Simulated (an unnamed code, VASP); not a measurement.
**Two plane-wave programs on OF3**

```
O F
1.0
     4.24997    0.00000    0.00000
     0.00000    4.24997    0.00000
     0.00000    0.00000    4.24997
O F
2 6
Cartesian
  0.0000 0.0000 0.0000
  2.1250 2.1250 2.1250
  1.0625 0.0000 2.1250
  2.1250 3.1875 0.0000
  3.1875 0.0000 2.1250
  2.1250 1.0625 0.0000
  0.0000 2.1250 3.1875
  0.0000 2.1250 1.0625
```

Change from the starting cell: species swapped into the Nb3Te type (Pm-3n, No. 223).

Alike in both runs: task relaxation of cell and atoms; functional PBE; dispersion D3(BJ); k mesh 4 × 4 × 4; occupations gaussian, width 0.1 eV; collinear spin.

|  | VASP | unnamed code |
| --- | --- | --- |
| version | VASP 6.6.1 | unnamed code |
| potentials or method | VASP PAW PBE potentials, release 64 (O, F) | scalar-relativistic, plane waves, PAW |
| plane-wave cutoff (eV) | 600 | 420 |
| valence electrons in the cell | 54 | 54 |

```tsv
	VASP	unnamed code	unnamed code less VASP
gap on the k mesh at the Fermi level, each at its own relaxed structure (eV)	none	none	-
net moment per atom (μB)	1.25	1.25	0.000
size of the moment on the site where the two differ most (μB)	1.96	2.24	+0.284
relaxed volume (Å³/atom)	10.81	10.83	+0.019
relaxed length of the cell vector where the two differ most in proportion (Å)	4.423	4.425	+0.0027
```

Site moments also hang on the region over which each program counts them. A gap of «none» marks a metal or a gap that the smearing closes.

The k mesh is coarse, so the values compare programs but aren't converged.

Cost of the runs:

|  | VASP | unnamed code |
| --- | --- | --- |
| wall time | not given | 53 s |
| run on | 1 core | 1 thread |
| processor | Intel Xeon Platinum 8488C (Sapphire Rapids) | Intel Xeon at 2.5 GHz (Skylake/Cascade Lake) |
| launch command | `mpirun -np 1 vasp_std > vasp.out` | `dft run input.yaml --threads 1 --pin off --max-ram 2560MiB --backend cpu --events-out ev --progress --plain --runs-dir out` |

Each run was timed once on a shared host, so it is rough. The unnamed code's time covers its whole relaxation, of 7 steps. The unnamed code was a development build. These times show the scale of the cost.
